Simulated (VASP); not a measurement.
# PPt (P3m1) in VASP: single point with PBEsol

Aim: the single point of PPt with PBEsol.

All numbers are computed with VASP 6.6.1; they aren't measurements. Logs are shortened: lines on timing, memory, paths and dates and some standing lists are left out, and cuts for length are marked.

### Step 1. The cell of the first run

It takes space group P3m1 (No. 156, trigonal). Conventional cell: a = 3.586 Å, b = 3.586 Å, c = 6.617 Å, α = 90.00°, β = 90.00°, γ = 120.00°. Within 2.9 Å of Pt (site symmetry 3m) lie 4 P at 2.21 to 2.54 Å. Pt (site symmetry 3m) has 4 P at 2.29 to 2.34 Å within 3.0 Å. P (site symmetry 3m) has 4 Pt at 2.29 to 2.54 Å within 3.0 Å. P (site symmetry 3m) has 4 Pt at 2.21 to 2.34 Å within 2.9 Å.

### Step 2. Single point, PBEsol (atom 1 (Pt) moved 0.2 Å along z)

Contents of INCAR:

```
ALGO = Normal ; EDIFF = 1E-6
ENCUT = 520 ; GGA = PS
ISIF = 2 ; ISMEAR = 0
LASPH = True ; LCHARG = False
LREAL = False ; LWAVE = False
NBANDS = 23 ; NELM = 80
PREC = Accurate ; SIGMA = 0.05
```

Contents of KPOINTS:

```
k-points
0
Gamma
  10 10 6
```

Contents of POSCAR:

```
PPt
1.0
    3.5855600992      0.0000000000      0.0000000000
   -1.7927800496      3.1051861327      0.0000000000
    0.0000000000      0.0000000000      6.6172196563
Pt P
2 2
Direct
    0.6666666667      0.3333333333      0.0197241469
    0.3333333333      0.6666666667      0.4894999726
    0.6666666667      0.3333333333      0.6357000274
    0.3333333333      0.6666666667      0.1357000274
```

Potentials or basis: VASP PAW PBE potentials, release 64 (Pt, P).

Run with:

```
> cat potpaw_PBE.64/Pt/POTCAR potpaw_PBE.64/P/POTCAR > POTCAR
> mpirun -np 1 vasp_std > vasp.out
```

OUTCAR:

```text
EDIFF = 1E-6
   ENCUT = 520
   GGA = PS
   ISIF = 2
   ISMEAR = 0
   LASPH = True
   LREAL = False
   NELM = 80
   PREC = Accurate

 ion  position               nearest neighbor table
   1  0.667  0.333  0.020-   4 2.21   4 2.21   4 2.21   3 2.54
   2  0.333  0.667  0.489-   3 2.29   3 2.29   3 2.29   4 2.34
   3  0.667  0.333  0.636-   2 2.29   2 2.29   2 2.29   1 2.54
   4  0.333  0.667  0.136-   1 2.21   1 2.21   1 2.21   2 2.34

  LATTYP: Found a hexagonal cell.
 ALAT       =     3.5855600992
 C/A-ratio  =     1.8455191025

  Lattice vectors:

 A1 = (   3.5855600992,   0.0000000000,   0.0000000000)
 A2 = (  -1.7927800496,   3.1051861327,   0.0000000000)
 A3 = (   0.0000000000,   0.0000000000,   6.6172196563)

Analysis of symmetry for initial positions (statically):
=====================================================================
 Subroutine PRICEL returns:
 Original cell was already a primitive cell.

 Routine SETGRP: Setting up the symmetry group for a
 hexagonal supercell.

 Subroutine GETGRP returns: Found  6 space group operations
 (whereof  6 operations were pure point group operations)
 out of a pool of 24 trial point group operations.

The static configuration has the point symmetry C_3v.

Analysis of symmetry for dynamics (positions and initial velocities):
=====================================================================
 Subroutine PRICEL returns:
 Original cell was already a primitive cell.

 Routine SETGRP: Setting up the symmetry group for a
 hexagonal supercell.

 Subroutine GETGRP returns: Found  6 space group operations
 (whereof  6 operations were pure point group operations)
 out of a pool of 24 trial point group operations.

The dynamic configuration has the point symmetry C_3v.

 Subroutine INISYM returns: Found  6 space group operations
 (whereof  6 operations are pure point group operations),
 and found     1 'primitive' translations

----------------------------------------------------------------------------------------

                                     Primitive cell

  volume of cell :      73.6750

  direct lattice vectors                    reciprocal lattice vectors
     3.585560099  0.000000000  0.000000000     0.278896455  0.161020943  0.000000000
    -1.792780050  3.105186133  0.000000000     0.000000000  0.322041886  0.000000000
     0.000000000  0.000000000  6.617219656     0.000000000  0.000000000  0.151120871

[... 86 lines left out ...]
   NELM   =     80;   NELMIN=  2; NELMDL= -5     # of ELM steps
   EDIFF  = 0.1E-05   stopping-criterion for ELM
   LREAL  =      F    real-space projection
   EDIFFG = 0.1E-04   stopping-criterion for IOM
   NSW    =      0    number of steps for IOM
   IBRION =     -1    ionic relax: 0-MD 1-quasi-New 2-CG
   NFREE  =      0    steps in history (QN), initial steepest desc. (CG)
   ISIF   =      2    stress and relaxation
   ISYM   =      2    0-nonsym 1-usesym 2-fastsym
   POTIM  = 0.5000    time-step for ionic-motion
   TEBEG  =    0.0;   TEEND  =   0.0 temperature during run
   PSTRESS=    0.0 pullay stress
   NELECT =      30.0000    total number of electrons
   NUPDOWN=      -1.0000    fix difference up-down
   EMIN   =  10.00;   EMAX   =-10.00  energy-range for DOS
   EFERMI =   0.00;   METHOD = LEGACY
   ISMEAR =     0;   SIGMA  =   0.05  broadening in eV -4-tet -1-fermi 0-gaus
   EFERMI_NEDOS =   21; number of points for ismear=-14 and -15
   IALGO  =     38    algorithm
   IMIX   =      4    mixing-type and parameters
     AMIX     =   0.40;   BMIX     =  1.00
     AMIX_MAG =   1.60;   BMIX_MAG =  1.00
  volume/ion in A,a.u.               =      18.42       124.30
  Fermi-wavevector in a.u.,A,eV,Ry     =   1.213413  2.293017 20.032813  1.472370
  Thomas-Fermi vector in A             =   2.348866
   LORBIT       =      0    0 simple, 1 ext, 2 COOP (PROOUT), +10 PAW based schemes
   GGA     = PS    functional components
   LHFCALC =     F    Hartree Fock is set to
   AEXX    =    0.0000 exact exchange contribution
   IVDW    =     0    specifies the selected vdW correction
   LEPSILON=     F    determine dielectric tensor
   LRPA    =     F    only Hartree local field effects (RPA)
 non-spin polarized calculation
 Gauss-broadening in eV      SIGMA  =   0.05
  energy-cutoff  :      520.00
  volume of cell :       73.68
 maximum number of plane-waves:      2010
 NGX is ok and might be reduce to    28
   NGX = 13   NGY = 13   NGZ = 25

 number of electron      30.0000004 magnetization

 Free energy of the ion-electron system (eV)
  ---------------------------------------------------
  ext. energy  EPLUGINS =         0.00000000
  ---------------------------------------------------
  free energy    TOTEN  =       -26.46409662 eV

  energy without entropy =      -26.46249975  energy(sigma->0) =      -26.46329818

 E-fermi :   7.6745     XC(G=0): -11.1039

 val. band max:        7.6357906983   @ k =  -0.1000   0.5000   0.3333
 cond. band min:       7.7058603415   @ k =   0.4000   0.2000   0.3333
 fundamental gap:      0.0700696432
 Fermi energy:         7.6745039226

 k-point     1 :       0.0000    0.0000    0.0000
  band No.  band energies     occupation
      1      -5.8254      2.00000
      2      -4.5421      2.00000
      3       0.9809      2.00000
      4       1.0559      2.00000
      5       1.0559      2.00000
      6       1.3552      2.00000
[... 613 lines left out ...]
     22      15.0761      0.00000
     23      16.0641      0.00000

 [... further k-points ...]

------------------------ aborting loop because EDIFF is reached ----------------------------------------

  FORCE on cell =-STRESS in cart. coord.  units (eV):
  Direction    XX          YY          ZZ          XY          YZ          ZX
  --------------------------------------------------------------------------------------
  -------------------------------------------------------------------------------------
  Total        2.7434199      2.7434199     -0.6053905      0.0000000      0.0000000     -0.0000000
  in kB       59.6599212     59.6599212    -13.1651551      0.0000000      0.0000000     -0.0000000
  external PRESSURE =      35.3848957 kB  Pullay stress =       0.0000000 kB

 VOLUME and BASIS-vectors are now :
 -----------------------------------------------------------------------------
  energy-cutoff  :      520.00
  volume of cell :       73.68
      direct lattice vectors                 reciprocal lattice vectors
     3.585560099  0.000000000  0.000000000     0.278896455  0.161020943  0.000000000
    -1.792780050  3.105186133  0.000000000     0.000000000  0.322041886  0.000000000
     0.000000000  0.000000000  6.617219656     0.000000000  0.000000000  0.151120871

 POSITION                                       TOTAL-FORCE (eV/Angst)
 -----------------------------------------------------------------------------------
      1.79278      1.03506      0.13052         0.000000     -0.000000     -2.212019
     -0.00000      2.07012      3.23913        -0.000000     -0.000000      0.181514
      1.79278      1.03506      4.20657        -0.000000     -0.000000      0.724524
     -0.00000      2.07012      0.89796         0.000000      0.000000      1.305981
 -----------------------------------------------------------------------------------
    total drift:                               -0.000000      0.000000     -0.001299

  FREE ENERGIE OF THE ION-ELECTRON SYSTEM (eV)
  ---------------------------------------------------
  free  energy   TOTEN  =       -26.4640966159 eV

  energy  without entropy=      -26.4624997496  energy(sigma->0) =      -26.46329818
```

OSZICAR:

```text
N       E                     dE             d eps       ncg     rms          rms(c)
DAV:   1     0.142675662040E+03    0.14268E+03   -0.14012E+04  3312   0.118E+03
DAV:   2    -0.222034665449E+02   -0.16488E+03   -0.15463E+03  3837   0.239E+02
DAV:   3    -0.280967805659E+02   -0.58933E+01   -0.58095E+01  4224   0.441E+01
DAV:   4    -0.281673060476E+02   -0.70525E-01   -0.70490E-01  3832   0.540E+00
DAV:   5    -0.281685173264E+02   -0.12113E-02   -0.12111E-02  4342   0.704E-01    0.206E+01
DAV:   6    -0.266581696592E+02    0.15103E+01   -0.62428E+00  3606   0.197E+01    0.862E+00
DAV:   7    -0.265144573872E+02    0.14371E+00   -0.66684E-01  3550   0.698E+00    0.508E+00
DAV:   8    -0.264682212386E+02    0.46236E-01   -0.74076E-02  4138   0.216E+00    0.781E-01
DAV:   9    -0.264648435947E+02    0.33776E-02   -0.19153E-02  4140   0.150E+00    0.389E-01
DAV:  10    -0.264640862242E+02    0.75737E-03   -0.31913E-03  4052   0.567E-01    0.217E-01
DAV:  11    -0.264641090997E+02   -0.22876E-04   -0.56336E-04  4154   0.138E-01    0.545E-02
DAV:  12    -0.264640971147E+02    0.11985E-04   -0.83755E-05  3970   0.794E-02    0.216E-02
DAV:  13    -0.264640966159E+02    0.49880E-06   -0.66216E-06  4005   0.188E-02
   1 F= -.26464097E+02 E0= -.26463298E+02  d E =-.159687E-02
```

stdout:

```text
POSCAR found type information on POSCAR PtP
 POSCAR found :  2 types and       4 ions
 scaLAPACK will be used
 -----------------------------------------------------------------------------
|                                                                             |
|                                                                             |
|     You enforced a specific xc type in the INCAR file but a different       |
|     I HOPE YOU KNOW WHAT YOU ARE DOING!                                     |
|                                                                             |
 -----------------------------------------------------------------------------

 LDA part: xc-table for (Slater+PW92), standard interpolation
 POSCAR, INCAR and KPOINTS ok, starting setup
 FFT: planning ... GRIDC
 FFT: planning ... GRID_SOFT
 FFT: planning ... GRID
 WAVECAR not read
 entering main loop
```

Run time: 3.4 min. Hardware: 1 thread of Intel Xeon 8259CL, shared host; peak memory 0.26 GiB.

What came out:

```
Free energy            : -26.4641 eV
Pressure               : 3.5 GPa
Largest force          : 2.212 eV/Å
Band gap on the k mesh : zero (bands 15 and 16 overlap by 3.89 eV)
```

Forces on the atoms (eV/Å):
```
Pt   0.000  0.000 -2.212
Pt   0.000  0.000  0.182
P    0.000  0.000  0.725
P    0.000  0.000  1.306
```

Stress tensor (GPa, compression positive):
```
 5.97  0.00  0.00
 0.00  5.97  0.00
 0.00  0.00 -1.32
```

Caveat: the cell differs from its parent crystal (atom 1 (Pt) moved 0.2 Å along z); the stress differs along the axes, from -1 to 6 GPa; the PAW data sets were made with another functional, which shifts forces and pressure a little; spin-orbit coupling is left out, which moves the levels of the heavy elements.

The gap in the log of VASP goes by the Fermi energy; the results here count the filled bands.